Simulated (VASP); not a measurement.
Set up this calculation in VASP 6.6.1, as the native input.

```yaml
Task: single point
Functional: PBEsol
Potentials_or_basis: VASP PAW PBE potentials, release 64 (Ge_d, Se, Pb_d)
Cutoff: 500 eV
k_mesh: 4 × 4 × 4
Occupations: gaussian, width 0.05 eV
Spin: no spin polarisation
Dipole_correction: no
Further_INCAR_settings: ALGO = Normal; EDIFF = 1e-06; NBANDS = 39
```

The structure of GePb3Se lies in POSCAR:

```
GePb3Se
1.0
    5.7854141814      0.0000000000      0.0000000000
    0.0000000000      5.7854141814      0.0000000000
    0.0000000000      0.0000000000      5.7854141814
Ge Se Pb
1 1 3
Direct
    0.0000000000      0.0000000000      0.0000000000
    0.5000000000      0.5000000000      0.5000000000
    0.5000000000      0.5000000000      0.0000000000
    0.5000000000      0.0000000000      0.5000000000
    0.0000000000      0.5000000000      0.5000000000
```

The input as run:

INCAR

```
SYSTEM = GePb3Se
PREC     = Accurate       ! precision mode
ENCUT    = 500            ! plane-wave cutoff, eV
EDIFF    = 1E-6           ! SCF threshold, eV
ISMEAR   = 0              ! smearing method
SIGMA    = 0.05           ! smearing width, eV
LREAL    = .FALSE.        ! projectors in reciprocal space
LASPH    = .TRUE.         ! aspherical terms in the spheres
NELM     = 120            ! most SCF steps
ALGO     = Normal         ! electronic algorithm
ISIF     = 2              ! what is computed and relaxed
LWAVE    = .FALSE.        ! write WAVECAR
LCHARG   = .TRUE.         ! write CHGCAR
GGA      = PS             ! functional
LELF     = .TRUE.         ! ELF
LVHAR    = .TRUE.       
NBANDS   = 39             ! bands
GGA_COMPAT= .FALSE.
```

KPOINTS

```
Automatic mesh
0
G
  4 4 4
  0 0 0
```

Potentials or basis: VASP PAW PBE potentials, release 64 (Ge_d, Se, Pb_d).

Run with:

```console
$ cat potpaw_PBE.64/Ge_d/POTCAR potpaw_PBE.64/Se/POTCAR potpaw_PBE.64/Pb_d/POTCAR > POTCAR
$ mpirun -np 1 vasp_std > vasp.out
```

Results of the run:

```yaml
Pressure: -3.1 GPa
Band_gap_on_the_k_mesh: zero (bands 31 and 32 overlap by 0.44 eV)
```

Caveat: the cell stands under tension; the PAW data sets were made with another functional, which shifts forces and pressure a little; spin-orbit coupling is left out, which moves the levels of the heavy elements.

Run time: 88 s on 1 thread of Intel Xeon 8481C (shared host), peak memory 0.29 GiB.
